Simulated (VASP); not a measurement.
Set up this calculation in VASP 6.6.1, as the native input.

| Quantity | Value |
| --- | --- |
| Task | relaxation of cell and atoms |
| Functional | PBE |
| Potentials or basis | VASP PAW PBE potentials, release 64 (Ho_3, N), 4f in core |
| Cutoff | 600 eV |
| k mesh | 5 × 5 × 5 |
| Occupations | gaussian, width 0.2 eV |
| Spin | no spin polarisation |
| Dipole correction | no |
| Further INCAR settings | ALGO = Normal; EDIFF = 1e-07; IBRION = 2; EDIFFG = -0.08; NSW = 36; ISIF = 3 |

The structure of Ho3N lies in POSCAR:

```
Ho3N
1.0
    0.0000000000      3.8513475000      4.6823147400
    2.5378967700      0.0000000000      4.6823147400
    2.5378967700      3.8513475000      0.0000000000
Ho N
3 1
Direct
    0.0000000000      0.0000000000      0.0000000000
    0.2998920900      0.7001079100      0.2998920900
    0.7001079100      0.2998920900      0.7001079100
    0.5000000000      0.5000000000      0.5000000000
```

The cell was generated, and may not be a known phase.

One way to write it, as run:

INCAR

```
SYSTEM = Ho3N
PREC     = Accurate       ! precision mode
ENCUT    = 600            ! plane-wave cutoff, eV
EDIFF    = 1E-7           ! SCF threshold, eV
ISMEAR   = 0              ! smearing method
SIGMA    = 0.2            ! smearing width, eV
LREAL    = .FALSE.        ! projectors in reciprocal space
LASPH    = .TRUE.         ! aspherical terms in the spheres
NELM     = 200            ! most SCF steps
ALGO     = Normal         ! electronic algorithm
ISIF     = 3              ! what is computed and relaxed
LWAVE    = .FALSE.        ! write WAVECAR
LCHARG   = .FALSE.        ! write CHGCAR
GGA      = PE             ! functional
IBRION   = 2              ! ionic algorithm
NSW      = 36             ! ionic steps
EDIFFG   = -0.08          ! ionic threshold
GGA_COMPAT= .FALSE.      
NELMIN   = 4            
LMAXMIX  = 6              ! l up to which the mixer works
```

KPOINTS

```
Automatic mesh
0
G
  5 5 5
  0 0 0
```

Potentials or basis: VASP PAW PBE potentials, release 64 (Ho_3, N), 4f in core.

Launch:

```bash
$ cat potpaw_PBE.64/Ho_3/POTCAR potpaw_PBE.64/N/POTCAR > POTCAR
$ mpirun -np 1 vasp_std > vasp.out
```

It gave:

```yaml
Relaxed_volume: 22.83 Å³/atom
Relaxed_cell: a = 8.488 Å, b = 3.348 Å, c = 8.485 Å, α = 78.69°, β = 22.75°, γ = 78.56°
Space_group_after_relaxing_to_0.1_Å: I4/mmm (No. 139)
Energy_gained_by_relaxing: 4573.8 meV/atom
Ionic_steps: 21
Pressure_after_relaxing: 0.1 GPa
Largest_force_after_relaxing: 0.032 eV/Å
Band_gap_on_the_k_mesh: zero (bands 16 and 17 overlap by 1.11 eV)
```

Caveat: a cell axis changed by over 15 % at a fixed basis, so the end point is rough; spin-orbit coupling is left out, which moves the levels of the heavy elements; the 4f electrons are frozen in the core, so they carry no moment and show no levels; the run has no spin polarisation; the relaxation stopped at a loose force limit of 0.08 eV/Å, so its end isn't a converged minimum.

Run time: 22 min on 1 thread of Intel(R) Xeon(R) Platinum 8488C (Sapphire Rapids), on a shared host, peak memory 0.37 GiB.
